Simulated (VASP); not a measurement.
Input of a VASP 6.6.1 run:

INCAR

```
SYSTEM = Na2S
PREC = Accurate ; ENCUT = 500
EDIFF = 1E-6 ; ISMEAR = -1
SIGMA = 0.05 ; LREAL = .FALSE.
LASPH = .TRUE. ; NELM = 120
ALGO = Normal ; ISIF = 2
LWAVE = .FALSE. ; LCHARG = .FALSE.
GGA = PE ; NBANDS = 17
GGA_COMPAT = .FALSE.
```

KPOINTS

```
Automatic mesh
0
G
  6 6 6
  0 0 0
```

File POSCAR:

```
Na2S
1.0
    0.0000000000      3.2735000000      3.1425600000
    3.2735000000      0.0000000000      3.1425600000
    3.2735000000      3.2735000000      0.0000000000
S Na
1 2
Direct
    0.0000000000      0.0000000000      0.0000000000
    0.7500000000      0.7500000000      0.7500000000
    0.2500000000      0.2500000000      0.2500000000
```

Potentials or basis: VASP PAW PBE potentials, release 64 (S, Na_pv).

The run is started by

```sh
$ cat potpaw_PBE.64/S/POTCAR potpaw_PBE.64/Na_pv/POTCAR > POTCAR
$ mpirun -np 1 vasp_std > vasp.out
```

**Question.** What does it give for the band gap on the k mesh?

**Answer.** 2.56 eV.

**Question.** What does it give for the pressure?

**Answer.** 1.6 GPa.

Stress tensor (GPa, compression positive):
```
1.05 0.00 0.00
0.00 1.05 0.00
0.00 0.00 2.60
```

Timing: the PBE single point behind this (3 atoms in its input) took 17 s of wall time on one MPI rank of Intel Xeon 6975P-C (Granite Rapids). The host was shared, so the time is rough.
